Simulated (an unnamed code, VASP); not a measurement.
InP: VASP beside the unnamed code

File POSCAR:

```
InP
1.0
    0.0000000000      2.9538133435      2.9538133435
    2.9538133435      0.0000000000      2.9538133435
    2.9538133435      2.9538133435      0.0000000000
In P
1 1
Direct
    0.0000000000      0.0000000000      0.0000000000
    0.2500000000      0.2500000000      0.2500000000
```

File INCAR.step1:

```
SYSTEM = InP
ALGO = Normal
EDIFF = 1E-5
ENCUT = 550
GGA = PE
GGA_COMPAT = .False.
ISMEAR = 1
LASPH = .True.
LCHARG = .False.
LREAL = .False.
LWAVE = .True.
NBANDS = 16
NELM = 120
PREC = Accurate
SIGMA = 0.2
```

File INCAR.step2:

```
SYSTEM = InP
ALGO = Normal
EDIFF = 1E-6
ENCUT = 550
GGA_COMPAT = .False.
ISIF = 2
ISMEAR = 1
ISTART = 1
LASPH = .True.
LCHARG = .True.
LELF = .True.
LMIXTAU = .True.
LREAL = .False.
LVHAR = .True.
LWAVE = .False.
METAGGA = R2SCAN
NBANDS = 16
NELM = 120
PREC = Accurate
SIGMA = 0.2
```

Contents of KPOINTS:

```
k-points
0
Gamma
  6 6 6
  0 0 0
```

Input for the unnamed code:

```yaml
crystal:
  lattice:
    - [0.0, 2.9538133435, 2.9538133435]
    - [2.9538133435, 0.0, 2.9538133435]
    - [2.9538133435, 2.9538133435, 0.0]
  atoms:
    - { symbol: In, position: [0.0, 0.0, 0.0] }
    - { symbol: P, position: [0.25, 0.25, 0.25] }
kpoints:
  mp_grid: { grid: [6, 6, 6] }
hamiltonian:
  xc: r2scan
scf:
  occupations: { method: methfessel_paxton, width: 0.2 }
  n_extra_bands: 4
output:
  forces: true
  stress: true
  eigenvalues: true
```

Alike in both runs: task single point; functional r2SCAN; k mesh 6 × 6 × 6; occupations methfessel-paxton of order 1, width 0.2 eV; no spin polarisation.

|  | VASP | unnamed code |
| --- | --- | --- |
| version | VASP 6.6.1 | unnamed code |
| potentials or method | VASP PAW PBE potentials, release 64 (In_d, P) | plane waves |
| plane-wave cutoff (eV) | 550 | 500 |
| valence electrons in the cell | 18 | 18 |

```tsv
	VASP	unnamed code	unnamed code less VASP
pressure (GPa)	-0.1	0.0	+0.09
```

VASP's potentials were made for PBE, not for r2SCAN.

Time and hardware:

|  | VASP | unnamed code |
| --- | --- | --- |
| wall time | not given | 1.9 s |
| run on | 1 core | 4 threads |
| processor | Intel Xeon 8481C | Arm Neoverse N1 |
| launch command | `mpirun -np 1 vasp_std > vasp.out` | `dft run input.yaml --threads 4 --pin off --max-ram 3686MiB --backend cpu --events-out ev --progress --plain --runs-dir out` |

Each run was timed once on a shared host, so it is rough. A time includes anything else that the run computed. The unnamed code was a development build.
